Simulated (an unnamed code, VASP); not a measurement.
## Two plane-wave programs on B

```
CELL_PARAMETERS angstrom
2.14807 0.00000 0.00000
-1.07403 1.86028 0.00000
0.00000 0.00000 2.66449
ATOMIC_POSITIONS crystal
B 0.33333 0.66667 0.00000
B 0.66667 0.33333 0.00000
```

Alike in both runs: task relaxation of cell and atoms; functional PBE; k mesh 12 × 12 × 6; occupations gaussian, width 0.1 eV; no spin polarisation.

|  | VASP | unnamed code |
| --- | --- | --- |
| version | VASP 6.6.1 | unnamed code |
| potentials or method | VASP PAW PBE potentials, release 64 (B), cutoff 600 eV | scalar-relativistic, plane waves, PAW |
| valence electrons in the cell | 6 | 6 |

VASP gave:

| Property | Result |
| --- | --- |
| gap on the k mesh at the Fermi level, each at its own relaxed structure (eV) | none |
| relaxed volume (Å³/atom) | 7.48 |
| relaxed length of the cell vector where the two differ most in proportion (Å) | 1.894 |

Problem. Which values does the unnamed code return?

Solution. gap on the k mesh at the Fermi level, each at its own relaxed structure (eV): none; relaxed volume (Å³/atom): 7.52; relaxed length of the cell vector where the two differ most in proportion (Å): 1.897.

A gap of «none» marks a metal or a gap that the smearing closes.

The k mesh is coarse, so the values compare programs but aren't converged. Noted on VASP's run: the volume moved by over 15 %.

Run times:

|  | VASP | unnamed code |
| --- | --- | --- |
| wall time | not given | 29 s |
| run on | 1 core | 1 thread |
| processor | Intel Xeon Platinum 8375C (Ice Lake) | Intel Xeon at 2.5 GHz (Skylake/Cascade Lake) |
| launch command | `mpirun -np 1 vasp_std > vasp.out` | `dft run input.yaml --threads 1 --pin off --max-ram 2560MiB --backend cpu --events-out ev --progress --plain --runs-dir out` |

Each run was timed once on a shared host, so it is rough. The unnamed code's time covers its whole relaxation, of 18 steps. The unnamed code was a development build. These times show the scale of the cost.
